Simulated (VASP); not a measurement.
Runs of VASP 6.6.1 on SrCd. The structure is that of space group R-3m (No. 166), or close to it. The cells are those of the table. 

```tsv
cell	further INCAR settings	gap on the mesh (eV)	pressure (GPa)
a = 4.034 Å, angles 82.7°, 2 atoms	ALGO = Fast; EDIFF = 1e-06; NBANDS = 18	none	(a)
a = 4.008 Å, angles 87.0°, 2 atoms	ALGO = Fast; EDIFF = 1e-07; NBANDS = 18	none	-0.2
a = 4.282 Å, angles 67.3°, 2 atoms	ALGO = Fast; EDIFF = 1e-06; NBANDS = 18	none	4.4
a = 4.008 Å, angles 92.7°, 2 atoms	ALGO = Fast; EDIFF = 1e-06; NBANDS = 18	none	-0.2
```

Alike in all rows: task single point; level PBEsol; potentials or basis VASP PAW PBE potentials, release 64 (Sr_sv, Cd); no spin polarisation; k mesh 14 × 14 × 14; cutoff (eV) 520; smearing gaussian 0.15 eV.

Estimate the missing entries.

(a) 0.6.

Caveats: the PAW data sets were made with another functional, which shifts forces and pressure a little; the cell stands under pressure (at least some runs).

A k mesh can miss the band edges, and the runs leave out spin-orbit coupling on Cd, Sr.

A gap of «none» marks levels without a gap at the run's occupations.

Time and hardware: 4 timed runs behind this (PBEsol single point; inputs of 2 atoms) needed 2.2 to 3.8 min of wall time each, on one MPI rank of Intel Xeon Platinum 8375C (Ice Lake). Launch command: `mpirun -np 1 vasp_std > vasp.out`. The hosts were shared, so the times are rough.
